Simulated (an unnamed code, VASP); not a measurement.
# NiO: VASP beside the unnamed code

INCAR

```
SYSTEM = NiO
PREC = Accurate
ENCUT = 600
EDIFF = 1E-6
ISMEAR = -1
SIGMA = 0.1
LREAL = .False.
LASPH = .True.
NELM = 200
ALGO = Normal
ISIF = 2
LWAVE = .False.
LCHARG = .False.
ISPIN = 2
MAGMOM = 2 -2 0 0
LORBIT = 11
LMAXMIX = 4
LDAU = .True.
LDAUTYPE = 2
LDAUL = 2 -1
LDAUU = 5.3 0
LDAUJ = 0 0
LDAUPRINT = 1
GGA = PE
NBANDS = 28
GGA_COMPAT = .False.
```

Contents of KPOINTS:

```
Automatic mesh
0
Gamma
  6 6 4
  0 0 0
```

Contents of POSCAR:

```
NiO
1.0
    2.0926370000      2.0933310000      0.0240120000
   -2.0841030000      2.0847960000     -0.0112730000
    0.0352840000      0.0127390000      4.2050720000
Ni O
2 2
Direct
    0.0095990000      0.9991890000      0.0006990000
    0.4968710000      0.5012770000      0.5025940000
    0.5122300000      0.5036580000      0.9918340000
    0.0151400000      0.9928560000      0.4857740000
```

Input for the unnamed code:

```yaml
crystal:
  lattice:
    - [2.092637, 2.093331, 0.024012]
    - [-2.084103, 2.084796, -0.011273]
    - [0.035284, 0.012739, 4.205072]
  atoms:
    - { symbol: Ni, position: [0.009599, 0.999189, 0.000699], spin: 2 }
    - { symbol: Ni, position: [0.496871, 0.501277, 0.502594], spin: -2 }
    - { symbol: O, position: [0.51223, 0.503658, 0.991834] }
    - { symbol: O, position: [0.01514, 0.992856, 0.485774] }
kpoints:
  mp_grid: { grid: [6, 6, 4], shift: [0, 0, 0] }
hamiltonian:
  xc: pbe
  pseudopotentials: { kind: paw }
  hubbard: [{ species: Ni, l: d, u_eff: 5.3 }]
scf:
  occupations: { method: fermi_dirac, width: 0.1 }
  convergence: { dr2_threshold: 1.0e-09 }
magnetization:
  spin_polarized: true
output:
  forces: true
  stress: true
```

Alike in both runs: task single point; functional PBE; k mesh 6 × 6 × 4; occupations fermi-dirac, width 0.1 eV; collinear spin; Hubbard terms Ni d U = 5.3 eV.

```csv
,VASP,unnamed code
version,VASP 6.6.1,unnamed-code development build
potentials or method,"VASP PAW PBE potentials, release 64 (Ni, O), cutoff 600 eV","PAW hard, scalar-relativistic"
```

|  | VASP | unnamed code | unnamed code less VASP |
| --- | --- | --- | --- |
| net moment per atom (μB) | 0.00 | 0.00 | 0.000 |
| size of the moment on the site where the two differ most (μB) | 1.81 | 1.70 | -0.107 |

Site moments also hang on the region over which each program counts them. The programs project onto different local orbitals, so the same U acts differently, and such runs can settle in different states.
